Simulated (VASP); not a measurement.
# Mo (Im-3m) in VASP: single point with LDA

Aim: the single point of Mo with LDA.

Program: VASP 6.6.1. These are calculated values, not measurements. Logs are shortened: lines on timing, memory, paths and dates and some standing lists are left out, and cuts for length are marked.

## (1) The cell of the first run

The structure is cubic, space group Im-3m (No. 229). Conventional cell: a = 3.111 Å, b = 3.111 Å, c = 3.111 Å, α = 90.00°, β = 90.00°, γ = 90.00°. Within 3.6 Å of Mo (site symmetry m-3m) lie 14 Mo at 2.69 to 3.11 Å.

## (2) Single point, LDA

Input file INCAR:

```
ALGO = Normal ; EDIFF = 1E-6
ENCUT = 500 ; GGA = CA
GGA_COMPAT = F ; ISIF = 2
ISMEAR = -1 ; LASPH = T
LCHARG = T ; LELF = T
LREAL = F ; LVHAR = T
LWAVE = F ; NBANDS = 13
NELM = 120 ; PREC = Accurate
SIGMA = 0.05
```

Input file KPOINTS:

```
k-points
0
Gamma
  19 19 19
```

Input file POSCAR:

```
Mo
1.0
   -1.5555326761      1.5555326761      1.5555326761
    1.5555326761     -1.5555326761      1.5555326761
    1.5555326761      1.5555326761     -1.5555326761
Mo
1
Direct
    0.0000000000      0.0000000000      0.0000000000
```

Potentials or basis: VASP PAW LDA potentials, release 64 (Mo_sv).

Started as:

```console
> cat potpaw_LDA.64/Mo_sv/POTCAR > POTCAR
> mpirun -np 1 vasp_std > vasp.out
```

OUTCAR:

```text
EDIFF = 1E-6
   ENCUT = 500
   GGA = CA
   ISIF = 2
   ISMEAR = -1
   LASPH = T
   LREAL = F
   NELM = 120
   PREC = Accurate

 ion  position               nearest neighbor table
   1  0.000  0.000  0.000-

  LATTYP: Found a body centered cubic cell.
 ALAT       =     3.1110653522

  Lattice vectors:

 A1 = (  -1.5555326761,   1.5555326761,   1.5555326761)
 A2 = (   1.5555326761,  -1.5555326761,   1.5555326761)
 A3 = (   1.5555326761,   1.5555326761,  -1.5555326761)

Analysis of symmetry for initial positions (statically):
=====================================================================
 Subroutine PRICEL returns:
 Original cell was already a primitive cell.

 Routine SETGRP: Setting up the symmetry group for a
 body centered cubic supercell.

 Subroutine GETGRP returns: Found 48 space group operations
 (whereof 48 operations were pure point group operations)
 out of a pool of 48 trial point group operations.

The static configuration has the point symmetry O_h .

Analysis of symmetry for dynamics (positions and initial velocities):
=====================================================================
 Subroutine PRICEL returns:
 Original cell was already a primitive cell.

 Routine SETGRP: Setting up the symmetry group for a
 body centered cubic supercell.

 Subroutine GETGRP returns: Found 48 space group operations
 (whereof 48 operations were pure point group operations)
 out of a pool of 48 trial point group operations.

The dynamic configuration has the point symmetry O_h .

 Subroutine INISYM returns: Found 48 space group operations
 (whereof 48 operations are pure point group operations),
 and found     1 'primitive' translations

----------------------------------------------------------------------------------------

                                     Primitive cell

  volume of cell :      15.0556

  direct lattice vectors                    reciprocal lattice vectors
    -1.555532676  1.555532676  1.555532676     0.000000000  0.321433299  0.321433299
     1.555532676 -1.555532676  1.555532676     0.321433299  0.000000000  0.321433299
     1.555532676  1.555532676 -1.555532676     0.321433299  0.321433299  0.000000000

  length of vectors
     2.694261628  2.694261628  2.694261628     0.454575331  0.454575331  0.454575331

  position of ions in fractional coordinates (direct lattice)
     0.000000000  0.000000000  0.000000000

  ion indices of the primitive-cell ions
   primitive index   ion index
                 1           1

----------------------------------------------------------------------------------------

 KPOINTS: k-points

Automatic generation of k-mesh.
 Grid dimensions read from file:
 generate k-points for:   19   19   19

 Generating k-lattice:

  Cartesian coordinates                     Fractional coordinates (reciprocal lattice)
     0.000000000  0.016917542  0.016917542     0.052631579  0.000000000  0.000000000
     0.016917542  0.000000000  0.016917542     0.000000000  0.052631579  0.000000000
     0.016917542  0.016917542  0.000000000     0.000000000  0.000000000  0.052631579

  Length of vectors
     0.023925017  0.023925017  0.023925017

  Shift w.r.t. Gamma in fractional coordinates (k-lattice)
     0.000000000  0.000000000  0.000000000

 Subroutine IBZKPT returns following result:
 ===========================================

 Found    220 irreducible k-points:

 Following reciprocal coordinates:
            Coordinates               Weight
  0.000000  0.000000  0.000000      1.000000
  0.052632  0.000000  0.000000     12.000000
  0.105263  0.000000  0.000000     12.000000
  0.157895  0.000000  0.000000     12.000000
  0.210526  0.000000  0.000000     12.000000
  0.263158  0.000000  0.000000     12.000000
[... 16 lines left out ...]
  0.263158  0.105263  0.000000     48.000000
  0.315789  0.105263  0.000000     48.000000
 [... further k-points ...]
   k-points           NKPTS =    220   k-points in BZ     NKDIM =    220   number of bands    NBANDS=     13
   number of dos      NEDOS =    301   number of ions     NIONS =      1
   total plane-waves  NPLWV =   8000
   dimension x,y,z NGX =    20 NGY =   20 NGZ =   20
   dimension x,y,z NGXF=    40 NGYF=   40 NGZF=   40
   ions per type =               1
   NGX,Y,Z   is equivalent  to a cutoff of  12.34, 12.34, 12.34 a.u.
   NGXF,Y,Z  is equivalent  to a cutoff of  24.68, 24.68, 24.68 a.u.
 SYSTEM =  unknown system
   PREC   = accura    normal or accurate (medium, high low for compatibility)
   ISTART =      0    job   : 0-new  1-cont  2-samecut
   ICHARG =      2    charge: 1-file 2-atom 10-const
   ISPIN  =      1    spin polarized calculation?
   LNONCOLLINEAR =      F non collinear calculations
   LSORBIT =      F    spin-orbit coupling
   LASPH  =      T    aspherical Exc in radial PAW
   ENCUT  =  500.0 eV  36.75 Ry    6.06 a.u.   4.91  4.91  4.91*2*pi/ulx,y,z
   NELM   =    120;   NELMIN=  2; NELMDL= -5     # of ELM steps
   EDIFF  = 0.1E-05   stopping-criterion for ELM
   LREAL  =      F    real-space projection
   EDIFFG = 0.1E-04   stopping-criterion for IOM
   NSW    =      0    number of steps for IOM
   IBRION =     -1    ionic relax: 0-MD 1-quasi-New 2-CG
   NFREE  =      0    steps in history (QN), initial steepest desc. (CG)
   ISIF   =      2    stress and relaxation
   ISYM   =      2    0-nonsym 1-usesym 2-fastsym
   POTIM  = 0.5000    time-step for ionic-motion
   TEBEG  =    0.0;   TEEND  =   0.0 temperature during run
   PSTRESS=    0.0 pullay stress
   NELECT =      14.0000    total number of electrons
   NUPDOWN=      -1.0000    fix difference up-down
   EMIN   =  10.00;   EMAX   =-10.00  energy-range for DOS
   EFERMI =   0.00;   METHOD = LEGACY
   ISMEAR =    -1;   SIGMA  =   0.05  broadening in eV -4-tet -1-fermi 0-gaus
   EFERMI_NEDOS =   21; number of points for ismear=-14 and -15
   IALGO  =     38    algorithm
   IMIX   =      4    mixing-type and parameters
     AMIX     =   0.40;   BMIX     =  1.00
     AMIX_MAG =   1.60;   BMIX_MAG =  1.00
  volume/ion in A,a.u.               =      15.06       101.60
  Fermi-wavevector in a.u.,A,eV,Ry     =   1.597908  3.019608 34.739881  2.553309
  Thomas-Fermi vector in A             =   2.695440
   LORBIT       =      0    0 simple, 1 ext, 2 COOP (PROOUT), +10 PAW based schemes
   GGA     = CA    functional components
   LHFCALC =     F    Hartree Fock is set to
   AEXX    =    0.0000 exact exchange contribution
   IVDW    =     0    specifies the selected vdW correction
   LEPSILON=     F    determine dielectric tensor
   LRPA    =     F    only Hartree local field effects (RPA)
 non-spin polarized calculation
  energy-cutoff  :      500.00
  volume of cell :       15.06
 maximum number of plane-waves:       394
   NGX =  9   NGY =  9   NGZ =  9

 number of electron      13.9999996 magnetization

 Free energy of the ion-electron system (eV)
  ---------------------------------------------------
  ext. energy  EPLUGINS =         0.00000000
  ---------------------------------------------------
  free energy    TOTEN  =       -12.13331302 eV

  energy without entropy =      -12.12802544  energy(sigma->0) =      -12.13066923

 E-fermi :  13.1201     XC(G=0): -13.8143

 val. band max:       13.0728265561   @ k =   0.3684   0.0000   0.0000
 cond. band min:      13.1396677343   @ k =  -0.4737  -0.4737   0.0526
 fundamental gap:      0.0668411781
 Fermi energy:        13.1201204604

 k-point     1 :       0.0000    0.0000    0.0000
  band No.  band energies     occupation
      1     -47.8609      2.00000
      2     -21.2079      2.00000
      3     -21.2079      2.00000
      4     -21.2079      2.00000
      5       5.7379      2.00000
      6      11.6347      2.00000
      7      11.6347      2.00000
      8      11.6347      2.00000
      9      14.7784      0.00000
     10      14.7784      0.00000
     11      27.9609      0.00000
     12      27.9609      0.00000
     13      27.9609      0.00000

 k-point     2 :       0.0526    0.0000    0.0000
  band No.  band energies     occupation
      1     -47.8525      2.00000
      2     -21.2547      2.00000
      3     -21.2222      2.00000
      4     -21.2083      2.00000
      5       5.8671      2.00000
      6      11.5605      2.00000
      7      11.6233      2.00000
      8      11.7565      2.00000
      9      14.6654      0.00000
     10      14.7798      0.00000
     11      28.0620      0.00000
     12      28.1785      0.00000
     13      28.2329      0.00000

 k-point     3 :       0.1053    0.0000    0.0000
  band No.  band energies     occupation
      1     -47.8284      2.00000
      2     -21.3887      2.00000
      3     -21.2633      2.00000
      4     -21.2094      2.00000
      5       6.2366      2.00000
      6      11.3531      2.00000
      7      11.5737      2.00000
      8      12.1174      2.00000
      9      14.4099      0.00000
     10      14.7888      0.00000
     11      28.3147      0.00000
     12      28.8141      0.00000
     13      28.9308      0.00000

 k-point     4 :       0.1579    0.0000    0.0000
  band No.  band energies     occupation
      1     -47.7908      2.00000
      2     -21.5922      2.00000
      3     -21.3263      2.00000
      4     -21.2112      2.00000
      5       6.7846      2.00000
      6      11.0512      2.00000
      7      11.4682      2.00000
      8      12.7038      1.99952
      9      14.1940      0.00000
     10      14.8170      0.00000
     11      28.5450      0.00000
     12      29.7111      0.00000
     13      29.8234      0.00000

 k-point     5 :       0.2105    0.0000    0.0000
  band No.  band energies     occupation
      1     -47.7438      2.00000
      2     -21.8400      2.00000
      3     -21.4039      2.00000
      4     -21.2135      2.00000
      5       7.3811      2.00000
      6      10.7022      2.00000
      7      11.3831      2.00000
      8      13.4917      0.00118
      9      14.1497      0.00000
     10      14.8772      0.00000
     11      28.4534      0.00000
     12      30.0314      0.00000
     13      31.1477      0.00000

 k-point     6 :       0.2632    0.0000    0.0000
  band No.  band energies     occupation
      1     -47.6921      2.00000
      2     -22.1032      2.00000
      3     -21.4871      2.00000
      4     -21.2161      2.00000
      5       7.8081      2.00000
      6      10.3507      2.00000
      7      11.5534      2.00000
      8      14.2793      0.00000
      9      14.4435      0.00000
     10      14.9766      0.00000
     11      27.8774      0.00000
     12      29.5191      0.00000
     13      32.7225      0.00000

 k-point     7 :       0.3158    0.0000    0.0000
  band No.  band energies     occupation
      1     -47.6414      2.00000
      2     -22.3531      2.00000
      3     -21.5670      2.00000
      4     -21.2186      2.00000
      5       7.9100      2.00000
      6      10.0325      2.00000
      7      12.1614      2.00000
      8      14.5121      0.00000
      9      15.1112      0.00000
     10      15.5006      0.00000
     11      27.0237      0.00000
     12      28.4220      0.00000
     13      34.4762      0.00000
[... 193 lines left out ...]
 k-point    20 :       0.1053    0.1053    0.0000
  band No.  band energies     occupation
      1     -47.7698      2.00000
      2     -21.6981      2.00000
      3     -21.3275      2.00000
      4     -21.2526      2.00000
      5       7.1032      2.00000
      6      11.0354      2.00000
      7      11.1548      2.00000
      8      13.1694      0.54363
      9      13.9752      0.00000
     10      14.9734      0.00000
     11      28.9762      0.00000
     12      29.7092      0.00000
     13      30.1646      0.00000

 k-point    21 :       0.1579    0.1053    0.0000
  band No.  band energies     occupation
      1     -47.7251      2.00000
      2     -21.9159      2.00000
      3     -21.4045      2.00000
      4     -21.2665      2.00000
      5       7.6958      2.00000
      6      10.7331      2.00000
      7      10.9772      2.00000
      8      13.8755      0.00000
      9      14.0432      0.00000
     10      15.1218      0.00000
     11      29.0248      0.00000
     12      29.7518      0.00000
     13      30.9161      0.00000

 k-point    22 :       0.2105    0.1053    0.0000
  band No.  band energies     occupation
      1     -47.6761      2.00000
      2     -22.1442      2.00000
      3     -21.4990      2.00000
      4     -21.2740      2.00000
      5       8.1500      2.00000
      6      10.3886      2.00000
      7      11.0578      2.00000
      8      13.9718      0.00000
      9      15.0418      0.00000
     10      15.2978      0.00000
     11      28.2721      0.00000
     12      29.4242      0.00000
     13      31.9736      0.00000

 k-point    23 :       0.2632    0.1053    0.0000
  band No.  band energies     occupation
      1     -47.6281      2.00000
      2     -22.3602      2.00000
      3     -21.5935      2.00000
      4     -21.2792      2.00000
      5       8.2685      2.00000
      6      10.0887      2.00000
      7      11.5413      2.00000
      8      14.2075      0.00000
      9      15.3870      0.00000
     10      16.2310      0.00000
     11      27.3047      0.00000
     12      28.5114      0.00000
     13      33.1311      0.00000

 k-point    24 :       0.3158    0.1053    0.0000
  band No.  band energies     occupation
      1     -47.5863      2.00000
      2     -22.5428      2.00000
      3     -21.6755      2.00000
      4     -21.2831      2.00000
      5       8.1445      2.00000
      6       9.8551      2.00000
      7      12.2893      2.00000
      8      14.5022      0.00000
      9      15.5467      0.00000
     10      17.3734      0.00000
     11      26.4151      0.00000
     12      27.3107      0.00000
     13      32.0558      0.00000

 [... further k-points ...]
[... 5 lines left out ...]
  --------------------------------------------------------------------------------------
  -------------------------------------------------------------------------------------
  Total        0.1144408      0.1144408      0.1144408     -0.0000000      0.0000000      0.0000000
  in kB       12.1785113     12.1785113     12.1785113     -0.0000000      0.0000000      0.0000000
  external PRESSURE =      12.1785113 kB  Pullay stress =       0.0000000 kB

 VOLUME and BASIS-vectors are now :
 -----------------------------------------------------------------------------
  energy-cutoff  :      500.00
  volume of cell :       15.06
      direct lattice vectors                 reciprocal lattice vectors
    -1.555532676  1.555532676  1.555532676     0.000000000  0.321433299  0.321433299
     1.555532676 -1.555532676  1.555532676     0.321433299  0.000000000  0.321433299
     1.555532676  1.555532676 -1.555532676     0.321433299  0.321433299  0.000000000

 POSITION                                       TOTAL-FORCE (eV/Angst)
 -----------------------------------------------------------------------------------
      0.00000      0.00000      0.00000        -0.000000      0.000000      0.000000
 -----------------------------------------------------------------------------------
    total drift:                                0.000000     -0.000000      0.000000

  FREE ENERGIE OF THE ION-ELECTRON SYSTEM (eV)
  ---------------------------------------------------
  free  energy   TOTEN  =       -12.1333130241 eV

  energy  without entropy=      -12.1280254446  energy(sigma->0) =      -12.13066923
```

It took 24 s on 1 thread of Intel Xeon (Emerald Rapids), shared host; peak memory 0.15 GiB.

What came out:

| Item | Value |
| --- | --- |
| Free energy | -12.1333 eV |
| Pressure | 1.2 GPa |
| Band gap on the k mesh | zero (bands 7 and 8 overlap by 5.48 eV) |

The gap in the log of VASP goes by the Fermi energy; the results here count the filled bands.